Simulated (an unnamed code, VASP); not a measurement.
**Hf2N in VASP and in the unnamed code**

Contents of INCAR:

```
ALGO     = Normal         # electronic algorithm
EDIFF    = 1E-6           # SCF threshold, eV
ENCUT    = 520            # plane-wave cutoff, eV
GGA      = CA             # functional
ISIF     = 2              # what is computed and relaxed
ISMEAR   = 0              # smearing method
LASPH    = True           # aspherical terms in the spheres
LCHARG   = False          # write CHGCAR
LREAL    = False          # projectors in reciprocal space
LWAVE    = False          # write WAVECAR
NBANDS   = 34             # bands
NELM     = 60             # most SCF steps
PREC     = Accurate       # precision mode
SIGMA    = 0.15           # smearing width, eV
```

File KPOINTS:

```
k-points
0
Gamma
  8 8 12
```

The input POSCAR:

```
Hf2N
1.0
    4.8845074885      0.0000000000      0.0000000000
    0.0000000000      5.2521585898      0.0000000000
    0.0000000000      0.0000000000      3.2005839592
Hf N
4 2
Direct
    0.2954034337      0.2954034337      0.0000000000
    0.7045965663      0.7045965663      0.0000000000
    0.7954034337      0.2045965663      0.5000000000
    0.2045965663      0.7954034337      0.5000000000
    0.0000000000      0.0000000000      0.0000000000
    0.5000000000      0.5000000000      0.5000000000
```

Input for the unnamed code:

```yaml
crystal:
  lattice:
    - [4.8845074885, 0.0, 0.0]
    - [0.0, 5.2521585898, 0.0]
    - [0.0, 0.0, 3.2005839592]
  atoms:
    - { symbol: Hf, position: [0.2954034337, 0.2954034337, 0.0] }
    - { symbol: Hf, position: [0.7045965663, 0.7045965663, 0.0] }
    - { symbol: Hf, position: [0.7954034337, 0.2045965663, 0.5] }
    - { symbol: Hf, position: [0.2045965663, 0.7954034337, 0.5] }
    - { symbol: "N", position: [0.0, 0.0, 0.0] }
    - { symbol: "N", position: [0.5, 0.5, 0.5] }
basis:
  ecutwfc: 520.0
kpoints:
  mp_grid: { grid: [8, 8, 12] }
hamiltonian:
  xc: lda
  pseudopotentials: { kind: paw, paw: { folder: soft_1 } }
scf:
  occupations: { method: gaussian, width: 0.15 }
output:
  forces: true
  stress: true
  eigenvalues: true
```

Change from the starting cell: mode 4 frozen in at +0.000 Å, normal strain along x -0.0700.

Alike in both runs: task single point; functional LDA; k mesh 8 × 8 × 12; occupations gaussian, width 0.15 eV; no spin polarisation.

```csv
,VASP,unnamed code
version,VASP 6.6.1,unnamed code
potentials or method,"VASP PAW LDA potentials, release 64 (Hf_pv, N), cutoff 520 eV","scalar-relativistic, plane waves, PAW"
valence electrons in the cell,50,114
```

```tsv
	VASP	unnamed code	unnamed code less VASP
gap on the k mesh at the Fermi level (eV)	none	none	-
pressure (GPa)	18.3	18.3	-0.07
traceless stress, the component that is largest in VASP (GPa)	11.63	11.57	-0.056
rms of the force components (eV/Å)	0.149	0.150	+0.0002
```

LDA's correlation is that of Perdew and Zunger in VASP and of Perdew and Wang (1992) in the unnamed code. Atom by atom the forces differ by 0.001 eV/Å (rms over components). A gap of «none» marks a metal or a gap that the smearing closes. VASP's potentials hold 50 valence electrons a cell and the unnamed code's 114, so a difference there can come from the potentials and not from the codes.

Neither program's run includes spin-orbit coupling.

Cost of the runs:

|  | VASP | unnamed code |
| --- | --- | --- |
| wall time | not given | 47 s |
| run on | 1 core | 4 threads |
| processor | Intel Xeon 6975P-C (Granite Rapids) | Arm Neoverse N1 |
| launch command | `mpirun -np 1 vasp_std > vasp.out` | `dft run input.yaml --threads 4 --pin off --max-ram 8192MiB --backend cpu --events-out ev --progress --plain --runs-dir out` |

Each time is that of a single run on a host shared with other jobs, which can slow it. A run may also have computed things that aren't shown. The unnamed code was a development build.
